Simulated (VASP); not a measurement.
# CdTe (F-43m) in VASP: single point with PBEsol

Aim: the single point of CdTe with PBEsol.

All numbers are computed with VASP 6.6.1; they aren't measurements. Logs are shortened: lines on timing, memory, paths and dates and some standing lists are left out, and cuts for length are marked.

## 1. The cell of the first run

Symmetry: F-43m, No. 216, cubic system. Conventional cell: a = 6.489 Å, b = 6.489 Å, c = 6.489 Å, α = 90.00°, β = 90.00°, γ = 90.00°. Cd (site symmetry -43m) has 4 Te at 2.81 Å within 3.7 Å. Te (site symmetry -43m) has 4 Cd at 2.81 Å within 3.7 Å.

## 2. Single point, PBEsol

INCAR

```
PREC = Accurate ; ENCUT = 400
EDIFF = 1E-6 ; ISMEAR = -1
SIGMA = 0.05 ; LREAL = False
LASPH = True ; NELM = 120
ALGO = Normal ; ISIF = 2
LWAVE = False ; LCHARG = False
GGA = PS ; NBANDS = 26
GGA_COMPAT = False
```

KPOINTS

```
Automatic mesh
0
Gamma
  6 6 4
```

POSCAR

```
CdTe
1.0
    3.2446380000      3.2446380000      0.0000000000
   -3.2446380000      3.2446380000      0.0000000000
    0.0000000000      0.0000000000      6.4892770000
Cd Te
2 2
Direct
    0.0000000000      0.0000000000      0.0000000000
    0.5000000000      0.5000000000      0.5000000000
    0.5000000000      0.0000000000      0.2500000000
    0.0000000000      0.5000000000      0.7500000000
```

Potentials or basis: VASP PAW PBE potentials, release 64 (Cd, Te).

The run is started by

```bash
> cat potpaw_PBE.64/Cd/POTCAR potpaw_PBE.64/Te/POTCAR > POTCAR
> mpirun -np 1 vasp_std > vasp.out
```

OUTCAR:

```text
PREC = Accurate
   ENCUT = 400
   EDIFF = 1E-6
   ISMEAR = -1
   LREAL = False
   LASPH = True
   NELM = 120
   ISIF = 2
   GGA = PS

 ion  position               nearest neighbor table
   1  0.000  0.000  0.000-   3 2.81   4 2.81   4 2.81   3 2.81
   2  0.500  0.500  0.500-   3 2.81   4 2.81   3 2.81   4 2.81
   3  0.500  0.000  0.250-   1 2.81   2 2.81   2 2.81   1 2.81
   4  0.000  0.500  0.750-   1 2.81   2 2.81   1 2.81   2 2.81

  LATTYP: Found a simple tetragonal cell.
 ALAT       =     4.5886110646
 C/A-ratio  =     1.4142137803

  Lattice vectors:

 A1 = (   3.2446380000,   3.2446380000,   0.0000000000)
 A2 = (  -3.2446380000,   3.2446380000,   0.0000000000)
 A3 = (   0.0000000000,   0.0000000000,   6.4892770000)

Analysis of symmetry for initial positions (statically):
=====================================================================
 Subroutine PRICEL returns following result:

  LATTYP: Found a face centered cubic cell.
 ALAT       =     6.4892765000

  Lattice vectors:

 A1 = (   0.0000000000,  -3.2446380000,  -3.2446385000)
 A2 = (   3.2446380000,   0.0000000000,  -3.2446385000)
 A3 = (   3.2446380000,  -3.2446380000,   0.0000000000)

   2 primitive cells build up your supercell.

 Routine SETGRP: Setting up the symmetry group for a
 simple tetragonal supercell.

 Subroutine GETGRP returns: Found  8 space group operations
 (whereof  8 operations were pure point group operations)
 out of a pool of 16 trial point group operations.

The static configuration has the point symmetry D_2d.

Analysis of symmetry for dynamics (positions and initial velocities):
=====================================================================
 Subroutine PRICEL returns following result:

  LATTYP: Found a face centered cubic cell.
 ALAT       =     6.4892765000

  Lattice vectors:

 A1 = (   0.0000000000,  -3.2446380000,  -3.2446385000)
 A2 = (   3.2446380000,   0.0000000000,  -3.2446385000)
 A3 = (   3.2446380000,  -3.2446380000,   0.0000000000)

   2 primitive cells build up your supercell.

 Routine SETGRP: Setting up the symmetry group for a
 simple tetragonal supercell.

 Subroutine GETGRP returns: Found  8 space group operations
 (whereof  8 operations were pure point group operations)
 out of a pool of 16 trial point group operations.

The dynamic configuration has the point symmetry D_2d.

 Subroutine INISYM returns: Found  8 space group operations
 (whereof  8 operations are pure point group operations),
 and found     2 'primitive' translations

----------------------------------------------------------------------------------------

                                     Primitive cell

  volume of cell :      68.3170

  direct lattice vectors                    reciprocal lattice vectors
     0.000000000 -3.244638000 -3.244638500    -0.154100396 -0.154100396 -0.154100372
     3.244638000  0.000000000 -3.244638500     0.154100396  0.154100396 -0.154100372
     3.244638000 -3.244638000  0.000000000     0.154100396 -0.154100396  0.154100372

  length of vectors
     4.588611418  4.588611418  4.588611065     0.266909701  0.266909701  0.266909701

  position of ions in fractional coordinates (direct lattice)
     0.000000000  0.000000000  0.000000000
     0.250000000  0.250000000  0.250000000

  ion indices of the primitive-cell ions
   primitive index   ion index
                 1           1
                 2           3

----------------------------------------------------------------------------------------

 KPOINTS: Automatic mesh

Automatic generation of k-mesh.
 Grid dimensions read from file:
 generate k-points for:    6    6    4

 Generating k-lattice:

  Cartesian coordinates                     Fractional coordinates (reciprocal lattice)
     0.025683399  0.025683399  0.000000000     0.166666667  0.000000000  0.000000000
    -0.025683399  0.025683399  0.000000000     0.000000000  0.166666667  0.000000000
     0.000000000  0.000000000  0.038525093     0.000000000  0.000000000  0.250000000

  Length of vectors
     0.036321812  0.036321812  0.038525093

  Shift w.r.t. Gamma in fractional coordinates (k-lattice)
     0.000000000  0.000000000  0.000000000

 Subroutine IBZKPT returns following result:
 ===========================================

 Found     30 irreducible k-points:

 Following reciprocal coordinates:
            Coordinates               Weight
  0.000000  0.000000  0.000000      1.000000
  0.166667  0.000000  0.000000      4.000000
  0.333333  0.000000  0.000000      4.000000
  0.500000  0.000000  0.000000      2.000000
  0.166667  0.166667  0.000000      4.000000
  0.333333  0.166667  0.000000      8.000000
[... 16 lines left out ...]
  0.333333  0.000000  0.500000      4.000000
  0.500000  0.000000  0.500000      2.000000
 [... further k-points ...]
   k-points           NKPTS =     30   k-points in BZ     NKDIM =     30   number of bands    NBANDS=     26
   number of dos      NEDOS =    301   number of ions     NIONS =      4
   total plane-waves  NPLWV =  37800
   dimension x,y,z NGX =    30 NGY =   30 NGZ =   42
   dimension x,y,z NGXF=    60 NGYF=   60 NGZF=   84
   ions per type =               2   2
   NGX,Y,Z   is equivalent  to a cutoff of  10.87, 10.87, 10.76 a.u.
   NGXF,Y,Z  is equivalent  to a cutoff of  21.74, 21.74, 21.52 a.u.
 SYSTEM =  unknown system
   PREC   = accura    normal or accurate (medium, high low for compatibility)
   ISTART =      0    job   : 0-new  1-cont  2-samecut
   ICHARG =      2    charge: 1-file 2-atom 10-const
   ISPIN  =      1    spin polarized calculation?
   LNONCOLLINEAR =      F non collinear calculations
   LSORBIT =      F    spin-orbit coupling
   LASPH  =      T    aspherical Exc in radial PAW
   ENCUT  =  400.0 eV  29.40 Ry    5.42 a.u.   7.48  7.48 10.58*2*pi/ulx,y,z
   NELM   =    120;   NELMIN=  2; NELMDL= -5     # of ELM steps
   EDIFF  = 0.1E-05   stopping-criterion for ELM
   LREAL  =      F    real-space projection
   EDIFFG = 0.1E-04   stopping-criterion for IOM
   NSW    =      0    number of steps for IOM
   IBRION =     -1    ionic relax: 0-MD 1-quasi-New 2-CG
   NFREE  =      0    steps in history (QN), initial steepest desc. (CG)
   ISIF   =      2    stress and relaxation
   ISYM   =      2    0-nonsym 1-usesym 2-fastsym
   POTIM  = 0.5000    time-step for ionic-motion
   TEBEG  =    0.0;   TEEND  =   0.0 temperature during run
   PSTRESS=    0.0 pullay stress
   NELECT =      36.0000    total number of electrons
   NUPDOWN=      -1.0000    fix difference up-down
   EMIN   =  10.00;   EMAX   =-10.00  energy-range for DOS
   EFERMI =   0.00;   METHOD = LEGACY
   ISMEAR =    -1;   SIGMA  =   0.05  broadening in eV -4-tet -1-fermi 0-gaus
   EFERMI_NEDOS =   21; number of points for ismear=-14 and -15
   IALGO  =     38    algorithm
   IMIX   =      4    mixing-type and parameters
     AMIX     =   0.40;   BMIX     =  1.00
     AMIX_MAG =   1.60;   BMIX_MAG =  1.00
  volume/ion in A,a.u.               =      34.16       230.51
  Fermi-wavevector in a.u.,A,eV,Ry     =   1.049517  1.983299 14.986620  1.101486
  Thomas-Fermi vector in A             =   2.184483
   LORBIT       =      0    0 simple, 1 ext, 2 COOP (PROOUT), +10 PAW based schemes
   GGA     = PS    functional components
   LHFCALC =     F    Hartree Fock is set to
   AEXX    =    0.0000 exact exchange contribution
   IVDW    =     0    specifies the selected vdW correction
   LEPSILON=     F    determine dielectric tensor
   LRPA    =     F    only Hartree local field effects (RPA)
 non-spin polarized calculation
  energy-cutoff  :      400.00
  volume of cell :      136.63
 maximum number of plane-waves:      2497
 NGX is ok and might be reduce to    30

 number of electron      35.9999976 magnetization

 Free energy of the ion-electron system (eV)
  ---------------------------------------------------
  ext. energy  EPLUGINS =         0.00000000
  ---------------------------------------------------
  free energy    TOTEN  =       -10.97368831 eV

  energy without entropy =      -10.97365645  energy(sigma->0) =      -10.97367238

 E-fermi :   2.5361     XC(G=0):  -8.7640

 val. band max:        2.1780929604   @ k =   0.0000   0.0000   0.0000
 cond. band min:       2.8267399181   @ k =   0.0000   0.0000   0.0000
 fundamental gap:      0.6486469577
 Fermi energy:         2.5361227684

 k-point     1 :       0.0000    0.0000    0.0000
  band No.  band energies     occupation
      1      -9.0129      2.00000
      2      -8.4867      2.00000
      3      -6.0637      2.00000
      4      -6.0637      2.00000
      5      -6.0636      2.00000
      6      -5.9085      2.00000
[... 18 lines left out ...]
     25       9.4699      0.00000
     26      10.8793      0.00000

 k-point     2 :       0.1667    0.0000    0.0000
  band No.  band energies     occupation
      1      -8.9434      2.00000
      2      -8.4895      2.00000
      3      -6.0529      2.00000
      4      -6.0456      2.00000
      5      -6.0138      2.00000
      6      -5.9353      2.00000
[... 18 lines left out ...]
     25       9.8598      0.00000
     26      10.2556      0.00000

 k-point     3 :       0.3333    0.0000    0.0000
  band No.  band energies     occupation
      1      -8.7776      2.00000
      2      -8.5185      2.00000
      3      -6.0235      2.00000
      4      -6.0092      2.00000
      5      -5.9625      2.00000
      6      -5.9418      2.00000
[... 18 lines left out ...]
     25       8.9659      0.00000
     26       9.0756      0.00000

 k-point     4 :       0.5000    0.0000    0.0000
  band No.  band energies     occupation
      1      -8.6129      2.00000
      2      -8.6129      2.00000
      3      -5.9834      2.00000
      4      -5.9834      2.00000
      5      -5.9820      2.00000
      6      -5.9820      2.00000
[... 18 lines left out ...]
     25       7.9738      0.00000
     26       7.9738      0.00000

 k-point     5 :       0.1667    0.1667    0.0000
  band No.  band energies     occupation
      1      -8.8787      2.00000
      2      -8.4878      2.00000
      3      -6.0261      2.00000
      4      -6.0260      2.00000
      5      -5.9837      2.00000
      6      -5.9320      2.00000
[... 18 lines left out ...]
     25       8.7807      0.00000
     26       9.0584      0.00000

 k-point     6 :       0.3333    0.1667    0.0000
  band No.  band energies     occupation
      1      -8.7269      2.00000
      2      -8.5045      2.00000
      3      -5.9963      2.00000
      4      -5.9873      2.00000
      5      -5.9515      2.00000
      6      -5.9390      2.00000
[... 427 lines left out ...]
 k-point    21 :       0.0000    0.0000    0.5000
  band No.  band energies     occupation
      1      -8.7449      2.00000
      2      -8.7449      2.00000
      3      -5.9861      2.00000
      4      -5.9861      2.00000
      5      -5.9861      2.00000
      6      -5.9861      2.00000
[... 18 lines left out ...]
     25       8.5915      0.00000
     26       8.5915      0.00000

 k-point    22 :       0.1667    0.0000    0.5000
  band No.  band energies     occupation
      1      -8.7111      2.00000
      2      -8.7111      2.00000
      3      -6.0010      2.00000
      4      -6.0010      2.00000
      5      -5.9895      2.00000
      6      -5.9895      2.00000
[... 18 lines left out ...]
     25       8.2406      0.00000
     26       8.2406      0.00000

 k-point    23 :       0.3333    0.0000    0.5000
  band No.  band energies     occupation
      1      -8.6435      2.00000
      2      -8.6435      2.00000
      3      -6.0032      2.00000
      4      -6.0032      2.00000
      5      -5.9966      2.00000
      6      -5.9966      2.00000
[... 18 lines left out ...]
     25       8.6651      0.00000
     26       8.6651      0.00000

 k-point    24 :       0.5000    0.0000    0.5000
  band No.  band energies     occupation
      1      -8.6098      2.00000
      2      -8.6098      2.00000
      3      -6.0002      2.00000
      4      -6.0002      2.00000
      5      -6.0002      2.00000
      6      -6.0002      2.00000
[... 18 lines left out ...]
     25       9.1076      0.00000
     26       9.1076      0.00000

 [... further k-points ...]

------------------------ aborting loop because EDIFF is reached ----------------------------------------

  FORCE on cell =-STRESS in cart. coord.  units (eV):
  Direction    XX          YY          ZZ          XY          YZ          ZX
  --------------------------------------------------------------------------------------
  -------------------------------------------------------------------------------------
  Total       -0.1125957     -0.1125957     -0.1399620      0.0000000      0.0000000      0.0000000
  in kB       -1.3203033     -1.3203033     -1.6412010      0.0000000      0.0000000      0.0000000
  external PRESSURE =      -1.4272692 kB  Pullay stress =       0.0000000 kB

 VOLUME and BASIS-vectors are now :
 -----------------------------------------------------------------------------
  energy-cutoff  :      400.00
  volume of cell :      136.63
      direct lattice vectors                 reciprocal lattice vectors
     3.244638000  3.244638000  0.000000000     0.154100396  0.154100396  0.000000000
    -3.244638000  3.244638000  0.000000000    -0.154100396  0.154100396  0.000000000
     0.000000000  0.000000000  6.489277000     0.000000000  0.000000000  0.154100372

 POSITION                                       TOTAL-FORCE (eV/Angst)
 -----------------------------------------------------------------------------------
      0.00000      0.00000      0.00000        -0.000000     -0.000000      0.000000
      0.00000      3.24464      3.24464        -0.000000      0.000000     -0.000000
      1.62232      1.62232      1.62232         0.000000      0.000000      0.000000
     -1.62232      1.62232      4.86696         0.000000      0.000000      0.000000
 -----------------------------------------------------------------------------------
    total drift:                               -0.000000      0.000000      0.000000

  FREE ENERGIE OF THE ION-ELECTRON SYSTEM (eV)
  ---------------------------------------------------
  free  energy   TOTEN  =       -10.9736883087 eV

  energy  without entropy=      -10.9736564454  energy(sigma->0) =      -10.97367238
```

It took 36 s on 1 thread of Intel Xeon 8481C, shared host; peak memory 0.22 GiB.

What came out:

| Item | Value |
| --- | --- |
| Free energy | -10.9737 eV |
| Pressure | -0.1 GPa |
| Band gap on the k mesh | 0.65 eV |

Levels at points of the mesh, in eV from the valence-band top:
| k point | band 14 | band 15 | band 16 | band 17 | band 18 | band 19 | band 20 | band 21 | band 22 | band 23 |
| --- | --- | --- | --- | --- | --- | --- | --- | --- | --- | --- |
| (0.00, 0.00, 0.00) | -1.87 | -1.87 | 0.00 | 0.00 | 0.00 | 0.65 | 2.50 | 2.60 | 4.55 | 4.55 |
| (0.50, 0.00, 0.00) | -3.74 | -2.17 | -2.17 | -0.81 | -0.81 | 3.07 | 3.07 | 5.12 | 5.12 | 5.55 |
| (0.50, 0.50, 0.00) | -4.33 | -1.87 | -1.87 | -1.87 | -1.87 | 2.50 | 2.50 | 2.60 | 2.60 | 8.70 |
| (0.00, 0.00, 0.50) | -2.70 | -1.09 | -1.09 | -1.09 | -1.09 | 2.88 | 2.88 | 3.23 | 3.23 | 6.41 |
| (0.50, 0.00, 0.50) | -4.45 | -0.78 | -0.78 | -0.78 | -0.78 | 1.73 | 1.73 | 5.13 | 5.13 | 5.13 |
| (0.50, 0.50, 0.50) | -4.21 | -2.34 | -2.34 | -2.22 | -2.22 | 4.21 | 4.21 | 4.59 | 4.59 | 5.47 |

Caveat: semilocal functionals underestimate gaps, and a narrow one can read as zero; the PAW data sets were made with another functional, which shifts forces and pressure a little; spin-orbit coupling is left out, which moves the levels of the heavy elements.
